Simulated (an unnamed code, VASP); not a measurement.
# Two plane-wave programs on SiO2

Contents of INCAR:

```
PREC = Accurate
ENCUT = 520
EDIFF = 1E-6
ISMEAR = 0
SIGMA = 0.05
LREAL = F
LASPH = T
NELM = 80
ALGO = Normal
ISIF = 2
LWAVE = F
LCHARG = T
LELF = T
LVHAR = T
NBANDS = 25
```

The input KPOINTS:

```
Automatic mesh
0
Gamma
  6 6 8
```

POSCAR

```
SiO2
1.0
    4.1053000000      0.0000000000      0.0000000000
    0.0000000000      4.1053000000      0.0000000000
    0.0000000000      0.0000000000      2.9807000000
Si O
2 4
Direct
    0.5000000000      0.5000000000      0.5000000000
    0.0000000000      0.0000000000      0.0000000000
    0.6944252994      0.6944252994      0.0000000000
    0.1944252994      0.8055747006      0.5000000000
    0.3055747006      0.3055747006      0.0000000000
    0.8055747006      0.1944252994      0.5000000000
```

Input for the unnamed code:

```yaml
crystal:
  lattice:
    - [4.1053, 0.0, 0.0]
    - [0.0, 4.1053, 0.0]
    - [0.0, 0.0, 2.9807]
  atoms:
    - { symbol: Si, position: [0.5, 0.5, 0.5] }
    - { symbol: Si, position: [0.0, 0.0, 0.0] }
    - { symbol: O, position: [0.6944252994, 0.6944252994, 0.0] }
    - { symbol: O, position: [0.1944252994, 0.8055747006, 0.5] }
    - { symbol: O, position: [0.3055747006, 0.3055747006, 0.0] }
    - { symbol: O, position: [0.8055747006, 0.1944252994, 0.5] }
basis:
  ecutwfc: 520.0
kpoints:
  mp_grid: { grid: [6, 6, 8] }
hamiltonian:
  xc: lda
  pseudopotentials: { kind: paw, paw: { folder: soft_1 } }
scf:
  occupations: { method: gaussian, width: 0.05 }
output:
  forces: true
  stress: true
  eigenvalues: true
```

Alike in both runs: task single point; functional LDA; k mesh 6 × 6 × 8; occupations gaussian, width 0.05 eV; no spin polarisation.

```csv
,VASP,unnamed code
version,VASP 6.6.1,unnamed code
potentials or method,"VASP PAW LDA potentials, release 64 (Si, O), cutoff 520 eV","scalar-relativistic, plane waves, PAW"
valence electrons in the cell,32,32
```

```tsv
	VASP	unnamed code	unnamed code less VASP
gap on the k mesh at the Fermi level (eV)	3.82	3.82	+0.001
least direct gap on the mesh (eV)	3.82	3.82	+0.001
pressure (GPa)	-25.6	-26.5	-0.83
traceless stress, the component that is largest in VASP (GPa)	-30.37	-30.41	-0.042
rms of the force components (eV/Å)	0.221	0.228	+0.0076
```

LDA's correlation is that of Perdew and Zunger in VASP and of Perdew and Wang (1992) in the unnamed code. Atom by atom the forces differ by 0.008 eV/Å (rms over components).

Cost of the runs:

|  | unnamed code | VASP |
| --- | --- | --- |
| wall time | 4.8 s | not given |
| run on | 2 threads | 1 core |
| processor | Arm Neoverse N1 | Intel Xeon 6975P-C |
| launch command | `dft run input.yaml --threads 2 --pin off --max-ram 4096MiB --backend cpu --events-out ev --progress --plain --runs-dir out` | `mpirun -np 1 vasp_std > vasp.out` |

Each time is that of a single run on a shared host, so it is rough. A time includes anything else that the run computed. The unnamed code was a development build.
